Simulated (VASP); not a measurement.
A run of VASP 6.6.1 is set up as follows.

INCAR

```
PREC = Accurate
ENCUT = 600
EDIFF = 1E-6
ISMEAR = -1
SIGMA = 0.02
LREAL = False
LASPH = True
NELM = 100
ALGO = Normal
ISIF = 3
LWAVE = False
LCHARG = False
LDIPOL = True
IDIPOL = 3
DIPOL = 0.5 0.5 0.500
GGA = PE
IBRION = 2
NSW = 80
EDIFFG = -0.005
```

The input KPOINTS:

```
Automatic mesh
0
Gamma
  12 12 1
```

POSCAR

```
SnSe2
1.0
    3.4473934100      0.0000000000      0.0000000000
   -1.7236967050      2.9855302699      0.0000000000
    0.0000000000      0.0000000000     18.0000000000
Sn Se
1 2
Direct
    0.3333333333      0.6666666667      0.5000000000
    0.6666666667      0.3333333333      0.5934988589
    0.6666666667      0.3333333333      0.4065011411
```

Potentials or basis: VASP PAW PBE potentials, release 64 (Sn_d, Se).

Launch:

```bash
$ cat potpaw_PBE.64/Sn_d/POTCAR potpaw_PBE.64/Se/POTCAR > POTCAR
$ mpirun -np 1 vasp_std > vasp.out
```

**Question.** What does it give for the band gap on the k mesh?

**Answer.** 0.02 eV (least direct gap 0.49 eV).

**Question.** Estimate the space group after relaxing (to 0.1 Å).

**Answer.** P-6m2 (No. 187).

Final structure:
```cif
data_structure
_symmetry_space_group_name_H-M 'P 1'
_symmetry_Int_Tables_number 1
_cell_length_a 3.7958
_cell_length_b 3.7958
_cell_length_c 18.2334
_cell_angle_alpha 90.000
_cell_angle_beta 90.000
_cell_angle_gamma 120.000
_cell_volume 227.51
loop_
_atom_site_label
_atom_site_type_symbol
_atom_site_fract_x
_atom_site_fract_y
_atom_site_fract_z
_atom_site_occupancy
Sn1 Sn 0.33333 0.66667 0.50000 1
Se1 Se 0.66667 0.33333 0.59463 1
Se2 Se 0.66667 0.33333 0.40537 1
```

Caveat: the relaxation moved the vacuum too, so the length across it says nothing of the material; semilocal functionals underestimate gaps, and a narrow one can read as zero; spin-orbit coupling is left out, which moves the levels of the heavy elements.

Timing: the PBE cell relaxation behind this (3 atoms in its input) took 9.3 min on one MPI rank of AMD EPYC 7R13. The host was shared with other jobs.
